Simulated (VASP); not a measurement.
# HgTe (P3_221) in VASP: a series of runs

HgTe is run at these levels: PBE+D3(BJ); tasks: single point.

Everything below comes from runs of VASP 6.6.1. Logs are shortened: lines on timing, memory, paths and dates and some standing lists are left out, and cuts for length are marked.

## Step 1: The cell of the first run

The structure is trigonal, space group P3_221 (No. 154). The conventional cell has a = 4.433 Å, b = 4.433 Å, c = 10.373 Å, α = 90.00°, β = 90.00°, γ = 120.00°. Hg (site symmetry 2) has 6 Te at 2.73 to 3.55 Å within 3.6 Å. Within 3.6 Å of Te (site symmetry 2) lie 6 Hg at 2.73 to 3.55 Å.

## Step 2: Single point, PBE+D3(BJ) (biaxial strain in the a-b plane: -2.0 %)

INCAR reads:

```
  PREC = Accurate
  ENCUT = 520
  EDIFF = 1E-7
  ISMEAR = 0
  SIGMA = 0.02
  LREAL = False
  LASPH = True
  NELM = 80
  ALGO = Normal
  ISIF = 2
  LWAVE = False
  LCHARG = False
  GGA = PE
  IVDW = 12
  NBANDS = 36
```

KPOINTS reads:

```
Automatic mesh
0
Gamma
  12 12 4
```

POSCAR reads:

```
HgTe
1.0
    4.4333467509      0.0000000000      0.0000000000
   -2.2166733754      3.8393909101      0.0000000000
    0.0000000000      0.0000000000     10.3728101986
Hg Te
3 3
Direct
    0.6512493676      0.6512493676      0.0000000000
    0.3487506324      0.0000000000      0.6666666667
    0.0000000000      0.3487506324      0.3333333333
    0.5435685535      0.5435685535      0.5000000000
    0.4564314465      0.0000000000      0.1666666667
    0.0000000000      0.4564314465      0.8333333333
```

Potentials or basis: VASP PAW PBE potentials, release 64 (Hg, Te).

Command:

```sh
$ cat potpaw_PBE.64/Hg/POTCAR potpaw_PBE.64/Te/POTCAR > POTCAR
$ mpirun -np 1 vasp_std > vasp.out
```

OUTCAR:

```text
PREC = Accurate
   ENCUT = 520
   EDIFF = 1E-7
   ISMEAR = 0
   LREAL = False
   LASPH = True
   NELM = 80
   ISIF = 2
   GGA = PE
   IVDW = 12
 IVDW          = 12

 ion  position               nearest neighbor table
   1  0.651  0.651  0.000-   6 2.73   5 2.73   6 3.09   5 3.09   5 3.55   6 3.55
   2  0.349  0.000  0.667-   6 2.73   4 2.73   6 3.09   4 3.09   6 3.55   4 3.55
   3  0.000  0.349  0.333-   5 2.73   4 2.73   5 3.09   4 3.09   5 3.55   4 3.55
   4  0.544  0.544  0.500-   3 2.73   2 2.73   3 3.09   2 3.09   2 3.55   3 3.55
   5  0.456  0.000  0.167-   3 2.73   1 2.73   3 3.09   1 3.09   3 3.55   1 3.55
   6  0.000  0.456  0.833-   2 2.73   1 2.73   2 3.09   1 3.09   2 3.55   1 3.55

  LATTYP: Found a hexagonal cell.
 ALAT       =     4.4333467509
 C/A-ratio  =     2.3397245425

  Lattice vectors:

 A1 = (   4.4333467509,   0.0000000000,   0.0000000000)
 A2 = (  -2.2166733754,   3.8393909101,   0.0000000000)
 A3 = (   0.0000000000,   0.0000000000,  10.3728101986)

Analysis of symmetry for initial positions (statically):
=====================================================================
 Subroutine PRICEL returns:
 Original cell was already a primitive cell.

 Routine SETGRP: Setting up the symmetry group for a
 hexagonal supercell.

 Subroutine GETGRP returns: Found  6 space group operations
 (whereof  2 operations were pure point group operations)
 out of a pool of 24 trial point group operations.

The static configuration has the point symmetry C_2 .
 The point group associated with its full space group is D_3 .

Analysis of symmetry for dynamics (positions and initial velocities):
=====================================================================
 Subroutine PRICEL returns:
 Original cell was already a primitive cell.

 Routine SETGRP: Setting up the symmetry group for a
 hexagonal supercell.

 Subroutine GETGRP returns: Found  6 space group operations
 (whereof  2 operations were pure point group operations)
 out of a pool of 24 trial point group operations.

The dynamic configuration has the point symmetry C_2 .
 The point group associated with its full space group is D_3 .

 Subroutine INISYM returns: Found  6 space group operations
 (whereof  2 operations are pure point group operations),
 and found     1 'primitive' translations

----------------------------------------------------------------------------------------

                                     Primitive cell

  volume of cell :     176.5592

  direct lattice vectors                    reciprocal lattice vectors
     4.433346751  0.000000000  0.000000000     0.225563227  0.130228990  0.000000000
    -2.216673375  3.839390910  0.000000000     0.000000000  0.260457980  0.000000000
     0.000000000  0.000000000 10.372810199     0.000000000  0.000000000  0.096405890

  length of vectors
     4.433346751  4.433346751 10.372810199     0.260457980  0.260457980  0.096405890

  position of ions in fractional coordinates (direct lattice)
     0.651249368  0.651249368  0.000000000
     0.348750632  0.000000000  0.666666667
     0.000000000  0.348750632  0.333333333
     0.543568554  0.543568554  0.500000000
     0.456431446  0.000000000  0.166666667
     0.000000000  0.456431446  0.833333333

  ion indices of the primitive-cell ions
   primitive index   ion index
                 1           1
                 2           2
                 3           3
                 4           4
                 5           5
                 6           6

----------------------------------------------------------------------------------------

 KPOINTS: Automatic mesh

Automatic generation of k-mesh.
 Grid dimensions read from file:
 generate k-points for:   12   12    4

 Generating k-lattice:

  Cartesian coordinates                     Fractional coordinates (reciprocal lattice)
     0.018796936  0.010852416  0.000000000     0.083333333  0.000000000  0.000000000
     0.000000000  0.021704832  0.000000000     0.000000000  0.083333333  0.000000000
     0.000000000  0.000000000  0.024101473     0.000000000  0.000000000  0.250000000

  Length of vectors
     0.021704832  0.021704832  0.024101473

  Shift w.r.t. Gamma in fractional coordinates (k-lattice)
     0.000000000  0.000000000  0.000000000

 Subroutine IBZKPT returns following result:
 ===========================================

 Found     69 irreducible k-points:

 Following reciprocal coordinates:
            Coordinates               Weight
  0.000000  0.000000  0.000000      1.000000
  0.083333  0.000000  0.000000      6.000000
  0.166667  0.000000  0.000000      6.000000
  0.250000  0.000000  0.000000      6.000000
  0.333333  0.000000  0.000000      6.000000
  0.416667  0.000000  0.000000      6.000000
[... 16 lines left out ...]
  0.166667  0.000000  0.250000      6.000000
  0.000000  0.166667  0.250000      6.000000
 [... further k-points ...]
   k-points           NKPTS =     69   k-points in BZ     NKDIM =     69   number of bands    NBANDS=     36
   number of dos      NEDOS =    301   number of ions     NIONS =      6
   total plane-waves  NPLWV = 103680
   dimension x,y,z NGX =    36 NGY =   36 NGZ =   80
   dimension x,y,z NGXF=    72 NGYF=   72 NGZF=  160
   ions per type =               3   3
   NGX,Y,Z   is equivalent  to a cutoff of  13.50, 13.50, 12.82 a.u.
   NGXF,Y,Z  is equivalent  to a cutoff of  27.00, 27.00, 25.64 a.u.
 SYSTEM =  unknown system
   PREC   = accura    normal or accurate (medium, high low for compatibility)
   ISTART =      0    job   : 0-new  1-cont  2-samecut
   ICHARG =      2    charge: 1-file 2-atom 10-const
   ISPIN  =      1    spin polarized calculation?
   LNONCOLLINEAR =      F non collinear calculations
   LSORBIT =      F    spin-orbit coupling
   LASPH  =      T    aspherical Exc in radial PAW
   ENCUT  =  520.0 eV  38.22 Ry    6.18 a.u.   8.24  8.24 19.29*2*pi/ulx,y,z
   NELM   =     80;   NELMIN=  2; NELMDL= -5     # of ELM steps
   EDIFF  = 0.1E-06   stopping-criterion for ELM
   LREAL  =      F    real-space projection
   EDIFFG = 0.1E-05   stopping-criterion for IOM
   NSW    =      0    number of steps for IOM
   IBRION =     -1    ionic relax: 0-MD 1-quasi-New 2-CG
   NFREE  =      0    steps in history (QN), initial steepest desc. (CG)
   ISIF   =      2    stress and relaxation
   ISYM   =      2    0-nonsym 1-usesym 2-fastsym
   POTIM  = 0.5000    time-step for ionic-motion
   TEBEG  =    0.0;   TEEND  =   0.0 temperature during run
   PSTRESS=    0.0 pullay stress
   NELECT =      54.0000    total number of electrons
   NUPDOWN=      -1.0000    fix difference up-down
   EMIN   =  10.00;   EMAX   =-10.00  energy-range for DOS
   EFERMI =   0.00;   METHOD = LEGACY
   ISMEAR =     0;   SIGMA  =   0.02  broadening in eV -4-tet -1-fermi 0-gaus
   EFERMI_NEDOS =   21; number of points for ismear=-14 and -15
   IALGO  =     38    algorithm
   IMIX   =      4    mixing-type and parameters
     AMIX     =   0.40;   BMIX     =  1.00
     AMIX_MAG =   1.60;   BMIX_MAG =  1.00
  volume/ion in A,a.u.               =      29.43       198.58
  Fermi-wavevector in a.u.,A,eV,Ry     =   1.103001  2.084370 16.553002  1.216611
  Thomas-Fermi vector in A             =   2.239453
   LORBIT       =      0    0 simple, 1 ext, 2 COOP (PROOUT), +10 PAW based schemes
   GGA     = PE    functional components
   LHFCALC =     F    Hartree Fock is set to
   AEXX    =    0.0000 exact exchange contribution
   IVDW    =    12    specifies the selected vdW correction
   LEPSILON=     F    determine dielectric tensor
   LRPA    =     F    only Hartree local field effects (RPA)
 non-spin polarized calculation
 Gauss-broadening in eV      SIGMA  =   0.02
  energy-cutoff  :      520.00
  volume of cell :      176.56
 maximum number of plane-waves:      4790
 NGX is ok and might be reduce to    36
   NGX = 17   NGY = 17   NGZ = 39

 number of electron      53.9999995 magnetization

 Free energy of the ion-electron system (eV)
  ---------------------------------------------------
  ext. energy  EPLUGINS =         0.00000000
  ---------------------------------------------------
  free energy    TOTEN  =       -10.36460812 eV

  energy without entropy =      -10.36460812  energy(sigma->0) =      -10.36460812

 E-fermi :   4.4232     XC(G=0):  -9.6227

 val. band max:        4.3038426513   @ k =   0.0000   0.0000   0.5000
 cond. band min:       4.6102516554   @ k =   0.5000   0.0000   0.0000
 fundamental gap:      0.3064090041
 Fermi energy:         4.4232147965

 k-point     1 :       0.0000    0.0000    0.0000
  band No.  band energies     occupation
      1      -8.0558      2.00000
      2      -7.1496      2.00000
      3      -7.1496      2.00000
      4      -3.2400      2.00000
      5      -3.2400      2.00000
      6      -3.0137      2.00000
[... 28 lines left out ...]
     35       8.8648      0.00000
     36       9.7246      0.00000

 k-point     2 :       0.0833    0.0000    0.0000
  band No.  band energies     occupation
      1      -8.0120      2.00000
      2      -7.1381      2.00000
      3      -7.1282      2.00000
      4      -3.2551      2.00000
      5      -3.2500      2.00000
      6      -3.0222      2.00000
[... 28 lines left out ...]
     35       9.1246      0.00000
     36      10.1143      0.00000

 k-point     3 :       0.1667    0.0000    0.0000
  band No.  band energies     occupation
      1      -7.8864      2.00000
      2      -7.1089      2.00000
      3      -7.0679      2.00000
      4      -3.2770      2.00000
      5      -3.2573      2.00000
      6      -3.0076      2.00000
[... 28 lines left out ...]
     35       9.3740      0.00000
     36       9.7605      0.00000
[... 742 lines left out ...]
 k-point    23 :       0.1667    0.0000    0.2500
  band No.  band energies     occupation
      1      -7.8298      2.00000
      2      -7.3864      2.00000
      3      -6.8293      2.00000
      4      -3.4407      2.00000
      5      -3.1100      2.00000
      6      -2.9879      2.00000
[... 28 lines left out ...]
     35       9.3780      0.00000
     36       9.5662      0.00000

 k-point    24 :       0.0000    0.1667    0.2500
  band No.  band energies     occupation
      1      -7.8245      2.00000
      2      -7.4016      2.00000
      3      -6.8165      2.00000
      4      -3.4416      2.00000
      5      -3.1148      2.00000
      6      -3.0256      2.00000
[... 28 lines left out ...]
     35       9.4500      0.00000
     36      10.0109      0.00000

 [... further k-points ...]

------------------------ aborting loop because EDIFF is reached ----------------------------------------

 Edisp (eV)   -2.55236

 E8    (eV) :    -1.1715

  FORCE on cell =-STRESS in cart. coord.  units (eV):
  Direction    XX          YY          ZZ          XY          YZ          ZX
  --------------------------------------------------------------------------------------
  -------------------------------------------------------------------------------------
  Total       1.88029     1.88029     1.16892     0.00000     0.00000    -0.00000
  in kB      17.06256    17.06256    10.60727     0.00000     0.00000    -0.00000
  external pressure =       14.91 kB  Pullay stress =        0.00 kB

 VOLUME and BASIS-vectors are now :
 -----------------------------------------------------------------------------
  energy-cutoff  :      520.00
  volume of cell :      176.56
      direct lattice vectors                 reciprocal lattice vectors
     4.433346751  0.000000000  0.000000000     0.225563227  0.130228990  0.000000000
    -2.216673375  3.839390910  0.000000000     0.000000000  0.260457980  0.000000000
     0.000000000  0.000000000 10.372810199     0.000000000  0.000000000  0.096405890

 POSITION                                       TOTAL-FORCE (eV/Angst)
 -----------------------------------------------------------------------------------
      1.44361      2.50040      0.00000        -0.002830     -0.004902     -0.000000
      1.54613      0.00000      6.91521         0.005661     -0.000000      0.000000
     -0.77307      1.33899      3.45760        -0.002830      0.004902     -0.000000
      1.20491      2.08697      5.18641         0.092167      0.159638     -0.000000
      2.02352      0.00000      1.72880        -0.184334      0.000000     -0.000000
     -1.01176      1.75242      8.64401         0.092167     -0.159638      0.000000
 -----------------------------------------------------------------------------------
    total drift:                                0.000002      0.000004      0.000000

  FREE ENERGIE OF THE ION-ELECTRON SYSTEM (eV)
  ---------------------------------------------------
  free  energy   TOTEN  =       -12.9169678955 eV

  energy  without entropy=      -12.9169678955  energy(sigma->0) =      -12.91696790
```

Wall time 3.2 min (1 thread of Intel Xeon 6975P-C (Granite Rapids), shared host); peak memory 0.55 GiB.

Results:

```
Free energy                : -12.9170 eV
Pressure                   : 1.5 GPa
Largest force              : 0.184 eV/Å
Band gap on the k mesh     : 0.31 eV (least direct gap 0.61 eV)
Dispersion energy per atom : -0.425 eV
```

Forces in eV/Å, atoms in the order of the input:
```
Hg  -0.003 -0.005  0.000
Hg   0.006  0.000  0.000
Hg  -0.003  0.005  0.000
Te   0.092  0.160  0.000
Te  -0.184  0.000  0.000
Te   0.092 -0.160  0.000
```

Caveat: the cell differs from its parent crystal (biaxial strain in the a-b plane: -2.0 %); spin-orbit coupling is left out, which moves the levels of the heavy elements. A k mesh can miss the band edges.

(Continued in part 2 of 2.)
